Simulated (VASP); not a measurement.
# Cd4Ag2Hg (P1) in VASP: notebook

Cd4Ag2Hg is run at these levels: PBE; tasks: single point.

Program: VASP 6.6.1. These are calculated values, not measurements. Logs are shortened: lines on timing, memory, paths and dates and some standing lists are left out, and cuts for length are marked.

## (1) The cell of the first run

The typed cell holds 7 atoms: a = 5.549 Å, b = 5.549 Å, c = 6.795 Å, α = 65.90°, β = 65.90°, γ = 90.00°.

## (2) Single point, PBE

Contents of INCAR:

```
SYSTEM = Cd4Ag2Hg
  PREC = Accurate
  ENCUT = 400
  EDIFF = 1E-6
  ISMEAR = 1
  SIGMA = 0.15
  LREAL = .False.
  LASPH = .True.
  NELM = 120
  ALGO = Normal
  ISIF = 2
  LWAVE = .False.
  LCHARG = .False.
  GGA = PE
  NBANDS = 50
  GGA_COMPAT = .False.
```

Contents of KPOINTS:

```
regular mesh
0
Gamma
  3 3 3
  0 0 0
```

Contents of POSCAR:

```
Cd4Ag2Hg
1.0
    0.0000000000      5.5487330000     -0.0000002500
    5.5487330000      0.0000000000     -0.0000002500
    2.7743662500      2.7743662500     -5.5482942500
Hg Ag Cd
1 2 4
Direct
   -0.0016885511     -0.0006414653     -0.0008252986
    0.4991111523      0.4964545098      0.0004691083
    0.7485312804      0.2460890112      0.4992905254
    0.3748142328      0.3983588870      0.7369971062
    0.6044782746      0.1029666682      0.2671462176
    0.8878902180      0.8697873465      0.7437169650
    0.1369894513      0.6342326959      0.2542253067
```

Potentials or basis: VASP PAW PBE potentials, release 64 (Hg, Ag, Cd).

Command:

```bash
cat potpaw_PBE.64/Hg/POTCAR potpaw_PBE.64/Ag/POTCAR potpaw_PBE.64/Cd/POTCAR > POTCAR
mpirun -np 1 vasp_std > vasp.out
```

OUTCAR:

```text
SYSTEM = Cd4Ag2Hg
   PREC = Accurate
   ENCUT = 400
   EDIFF = 1E-6
   ISMEAR = 1
   LREAL = .False.
   LASPH = .True.
   NELM = 120
   ISIF = 2
   GGA = PE

 ion  position               nearest neighbor table
   1  0.998  0.999  0.999-   6 2.41   7 2.43   5 2.46   4 2.49
   2  0.499  0.496  0.000-   4 2.40   7 2.42   6 2.44   5 2.46
   3  0.749  0.246  0.499-   5 2.41   6 2.44   4 2.45   7 2.49
   4  0.375  0.398  0.737-   2 2.40   3 2.45   1 2.49   5 3.69   6 3.76   7 3.77
   5  0.604  0.103  0.267-   3 2.41   2 2.46   1 2.46   4 3.69   7 3.72   6 3.75
   6  0.888  0.870  0.744-   1 2.41   3 2.44   2 2.44   5 3.75   4 3.76
   7  0.137  0.634  0.254-   2 2.42   1 2.43   3 2.49   5 3.72   4 3.77

  LATTYP: Found a body centered tetragonal cell.
 ALAT       =     5.5487330000
 C/A-ratio  =     1.9998417657

  Lattice vectors:

 A1 = (  -2.7743662500,   2.7743667500,   5.5482940000)
 A2 = (   2.7743667500,  -2.7743662500,   5.5482940000)
 A3 = (   2.7743662500,   2.7743662500,  -5.5482942500)

Analysis of symmetry for initial positions (statically):
=====================================================================
 Subroutine PRICEL returns:
 Original cell was already a primitive cell.

 Routine SETGRP: Setting up the symmetry group for a
 body centered tetragonal supercell.

 Subroutine GETGRP returns: Found  1 space group operations
 (whereof  1 operations were pure point group operations)
 out of a pool of 16 trial point group operations.

The static configuration has the point symmetry C_1 .

Analysis of symmetry for dynamics (positions and initial velocities):
=====================================================================
 Subroutine PRICEL returns:
 Original cell was already a primitive cell.

 Routine SETGRP: Setting up the symmetry group for a
 body centered tetragonal supercell.

 Subroutine GETGRP returns: Found  1 space group operations
 (whereof  1 operations were pure point group operations)
 out of a pool of 16 trial point group operations.

The dynamic configuration has the point symmetry C_1 .

 Subroutine INISYM returns: Found  1 space group operations
 (whereof  1 operations are pure point group operations),
 and found     1 'primitive' translations

----------------------------------------------------------------------------------------

                                     Primitive cell

  volume of cell :     170.8233

  direct lattice vectors                    reciprocal lattice vectors
     0.000000000  5.548733000 -0.000000250     0.000000004  0.180221327  0.090117783
     5.548733000  0.000000000 -0.000000250     0.180221327  0.000000004  0.090117783
     2.774366250  2.774366250 -5.548294250    -0.000000008 -0.000000008 -0.180235582

  length of vectors
     5.548733000  5.548733000  6.795423847     0.201496753  0.201496753  0.180235582

  position of ions in fractional coordinates (direct lattice)
     0.998311449  0.999358535  0.999174701
     0.499111152  0.496454510  0.000469108
     0.748531280  0.246089011  0.499290525
     0.374814233  0.398358887  0.736997106
     0.604478275  0.102966668  0.267146218
     0.887890218  0.869787346  0.743716965
     0.136989451  0.634232696  0.254225307

  ion indices of the primitive-cell ions
   primitive index   ion index
                 1           1
                 2           2
                 3           3
                 4           4
                 5           5
                 6           6
                 7           7

----------------------------------------------------------------------------------------

 KPOINTS: regular mesh

Automatic generation of k-mesh.
 Grid dimensions read from file:
 generate k-points for:    3    3    3

 Generating k-lattice:

  Cartesian coordinates                     Fractional coordinates (reciprocal lattice)
     0.000000001  0.060073776  0.030039261     0.333333333  0.000000000  0.000000000
     0.060073776  0.000000001  0.030039261     0.000000000  0.333333333  0.000000000
    -0.000000003 -0.000000003 -0.060078527     0.000000000  0.000000000  0.333333333

  Length of vectors
     0.067165584  0.067165584  0.060078527

  Shift w.r.t. Gamma in fractional coordinates (k-lattice)
     0.000000000  0.000000000  0.000000000

 Subroutine IBZKPT returns following result:
 ===========================================

 Found     14 irreducible k-points:

 Following reciprocal coordinates:
            Coordinates               Weight
  0.000000  0.000000  0.000000      1.000000
  0.333333 -0.000000  0.000000      2.000000
  0.000000 -0.333333 -0.333333      2.000000
 -0.333333  0.000000 -0.333333      2.000000
 -0.000000  0.333333  0.000000      2.000000
  0.333333  0.333333 -0.000000      2.000000
  0.333333 -0.333333 -0.333333      2.000000
 -0.333333 -0.333333  0.333333      2.000000
 -0.333333  0.333333 -0.333333      2.000000
 -0.333333  0.333333  0.000000      2.000000
  0.333333  0.333333  0.333333      2.000000
  0.000000  0.000000  0.333333      2.000000
 -0.333333  0.000000  0.333333      2.000000
 -0.000000  0.333333 -0.333333      2.000000
   k-points           NKPTS =     14   k-points in BZ     NKDIM =     14   number of bands    NBANDS=     50
   number of dos      NEDOS =    301   number of ions     NIONS =      7
   total plane-waves  NPLWV =  62208
   dimension x,y,z NGX =    36 NGY =   36 NGZ =   48
   dimension x,y,z NGXF=    72 NGYF=   72 NGZF=   96
   ions per type =               1   2   4
   NGX,Y,Z   is equivalent  to a cutoff of  10.79, 10.79, 11.74 a.u.
   NGXF,Y,Z  is equivalent  to a cutoff of  21.57, 21.57, 23.49 a.u.
 SYSTEM =  Cd4Ag2Hg
   PREC   = accura    normal or accurate (medium, high low for compatibility)
   ISTART =      0    job   : 0-new  1-cont  2-samecut
   ICHARG =      2    charge: 1-file 2-atom 10-const
   ISPIN  =      1    spin polarized calculation?
   LNONCOLLINEAR =      F non collinear calculations
   LSORBIT =      F    spin-orbit coupling
   LASPH  =      T    aspherical Exc in radial PAW
   ENCUT  =  400.0 eV  29.40 Ry    5.42 a.u.   9.05  9.05 11.08*2*pi/ulx,y,z
   NELM   =    120;   NELMIN=  2; NELMDL= -5     # of ELM steps
   EDIFF  = 0.1E-05   stopping-criterion for ELM
   LREAL  =      F    real-space projection
   EDIFFG = 0.1E-04   stopping-criterion for IOM
   NSW    =      0    number of steps for IOM
   IBRION =     -1    ionic relax: 0-MD 1-quasi-New 2-CG
   NFREE  =      0    steps in history (QN), initial steepest desc. (CG)
   ISIF   =      2    stress and relaxation
   ISYM   =      2    0-nonsym 1-usesym 2-fastsym
   POTIM  = 0.5000    time-step for ionic-motion
   TEBEG  =    0.0;   TEEND  =   0.0 temperature during run
   PSTRESS=    0.0 pullay stress
   NELECT =      82.0000    total number of electrons
   NUPDOWN=      -1.0000    fix difference up-down
   EMIN   =  10.00;   EMAX   =-10.00  energy-range for DOS
   EFERMI =   0.00;   METHOD = LEGACY
   ISMEAR =     1;   SIGMA  =   0.15  broadening in eV -4-tet -1-fermi 0-gaus
   EFERMI_NEDOS =   21; number of points for ismear=-14 and -15
   IALGO  =     38    algorithm
   IMIX   =      4    mixing-type and parameters
     AMIX     =   0.40;   BMIX     =  1.00
     AMIX_MAG =   1.60;   BMIX_MAG =  1.00
  volume/ion in A,a.u.               =      24.40       164.68
  Fermi-wavevector in a.u.,A,eV,Ry     =   1.281830  2.422307 22.355569  1.643088
  Thomas-Fermi vector in A             =   2.414177
   LORBIT       =      0    0 simple, 1 ext, 2 COOP (PROOUT), +10 PAW based schemes
   GGA     = PE    functional components
   LHFCALC =     F    Hartree Fock is set to
   AEXX    =    0.0000 exact exchange contribution
   IVDW    =     0    specifies the selected vdW correction
   LEPSILON=     F    determine dielectric tensor
   LRPA    =     F    only Hartree local field effects (RPA)
 non-spin polarized calculation
 Methfessel and Paxton  Order N= 1 SIGMA  =   0.15
  energy-cutoff  :      400.00
  volume of cell :      170.82
 maximum number of plane-waves:      3111
   NGX = 19   NGY = 19   NGZ = 23

 number of electron      82.0000006 magnetization

 Free energy of the ion-electron system (eV)
  ---------------------------------------------------
  ext. energy  EPLUGINS =         0.00000000
  ---------------------------------------------------
  free energy    TOTEN  =        -1.41523518 eV

  energy without entropy =       -1.40320729  energy(sigma->0) =       -1.41122588

 E-fermi :   3.0766     XC(G=0): -10.1065

 val. band max:        3.0479113603   @ k =  -0.3333   0.0000  -0.3333
 cond. band min:       3.1173319437   @ k =  -0.3333   0.3333  -0.3333
 fundamental gap:      0.0694205834
 Fermi energy:         3.0765709882

 k-point     1 :       0.0000    0.0000    0.0000
  band No.  band energies     occupation
      1      -7.0524      2.00000
      2      -6.9647      2.00000
      3      -6.9115      2.00000
      4      -6.7649      2.00000
      5      -6.6446      2.00000
      6      -6.5839      2.00000
[... 42 lines left out ...]
     49       9.4905      0.00000
     50       9.6543      0.00000

 k-point     2 :       0.3333   -0.0000    0.0000
  band No.  band energies     occupation
      1      -7.0721      2.00000
      2      -6.9934      2.00000
      3      -6.8842      2.00000
      4      -6.6852      2.00000
      5      -6.6789      2.00000
      6      -6.6062      2.00000
[... 42 lines left out ...]
     49       7.8937      0.00000
     50       8.1278      0.00000

 k-point     3 :       0.0000   -0.3333   -0.3333
  band No.  band energies     occupation
      1      -7.0430      2.00000
      2      -7.0054      2.00000
      3      -6.8999      2.00000
      4      -6.6948      2.00000
      5      -6.6738      2.00000
      6      -6.5935      2.00000
[... 42 lines left out ...]
     49       7.8798      0.00000
     50       8.1373      0.00000

 k-point     4 :      -0.3333    0.0000   -0.3333
  band No.  band energies     occupation
      1      -7.0431      2.00000
      2      -6.9934      2.00000
      3      -6.9152      2.00000
      4      -6.7003      2.00000
      5      -6.6715      2.00000
      6      -6.5943      2.00000
[... 469 lines left out ...]
 k-point    13 :      -0.3333    0.0000    0.3333
  band No.  band energies     occupation
      1      -7.0480      2.00000
      2      -6.9818      2.00000
      3      -6.8804      2.00000
      4      -6.7341      2.00000
      5      -6.6858      2.00000
      6      -6.5987      2.00000
[... 42 lines left out ...]
     49       6.8231      0.00000
     50       8.6338      0.00000

 k-point    14 :      -0.0000    0.3333   -0.3333
  band No.  band energies     occupation
      1      -7.0451      2.00000
      2      -6.9903      2.00000
      3      -6.8761      2.00000
      4      -6.7320      2.00000
      5      -6.6829      2.00000
      6      -6.5990      2.00000
[... 42 lines left out ...]
     49       6.7987      0.00000
     50       8.6411      0.00000

------------------------ aborting loop because EDIFF is reached ----------------------------------------

  FORCE on cell =-STRESS in cart. coord.  units (eV):
  Direction    XX          YY          ZZ          XY          YZ          ZX
  --------------------------------------------------------------------------------------
  -------------------------------------------------------------------------------------
  Total       25.8634591     25.9200416     24.2636990      0.2506482     -2.1890470     -2.0119665
  in kB      242.5772510    243.1079472    227.5728619      2.3508667    -20.5313988    -18.8705348
  external PRESSURE =     237.7526867 kB  Pullay stress =       0.0000000 kB

 VOLUME and BASIS-vectors are now :
 -----------------------------------------------------------------------------
  energy-cutoff  :      400.00
  volume of cell :      170.82
      direct lattice vectors                 reciprocal lattice vectors
     0.000000000  5.548733000 -0.000000250     0.000000004  0.180221327  0.090117783
     5.548733000  0.000000000 -0.000000250     0.180221327  0.000000004  0.090117783
     2.774366250  2.774366250 -5.548294250    -0.000000008 -0.000000008 -0.180235582

 POSITION                                       TOTAL-FORCE (eV/Angst)
 -----------------------------------------------------------------------------------
      8.31725      8.31144     -5.54372         0.868792      0.392630      0.029852
      2.75599      2.77074     -0.00260        -0.144283      0.524687     -0.217732
      2.75070      5.53861     -2.77021         0.555551      0.402399      0.101905
      4.25509      4.12444     -4.08908         1.663394     -1.483318      2.153793
      1.31250      4.09525     -1.48221        -1.258748     -2.438995     -1.834741
      6.88956      6.99001     -4.12636        -2.532819      0.692061      2.366551
      4.22450      1.46543     -1.41052         0.848115      1.910535     -2.599627
 -----------------------------------------------------------------------------------
    total drift:                                0.000226      0.000775      0.000991

  FREE ENERGIE OF THE ION-ELECTRON SYSTEM (eV)
  ---------------------------------------------------
  free  energy   TOTEN  =        -1.4152351836 eV

  energy  without entropy=       -1.4032072870  energy(sigma->0) =       -1.41122588
```

Run time: 81 s. Hardware: 1 thread of Intel Xeon (Emerald Rapids), shared host; peak memory 0.27 GiB.

Results:

* Free energy: -1.4152 eV
* Pressure: 23.8 GPa
* Largest force: 3.535 eV/Å
* Band gap on the k mesh: zero (bands 41 and 42 overlap by 1.50 eV)

Forces on the atoms (eV/Å):
```
Hg   0.869  0.393  0.030
Ag  -0.144  0.525 -0.218
Ag   0.556  0.402  0.102
Cd   1.663 -1.483  2.154
Cd  -1.259 -2.439 -1.835
Cd  -2.533  0.692  2.367
Cd   0.848  1.911 -2.600
```

Caveat: the k points lie up to 0.42 Å⁻¹ apart, too coarse for converged energies and pressures of a metal; spin-orbit coupling is left out, which moves the levels of the heavy elements; forces of over 1 eV/Å act on the atoms, so gaps and moduli don't describe the material at rest.

(Continued in part 2 of 3.)

The gap in the log of VASP goes by the Fermi energy; the results here count the filled bands.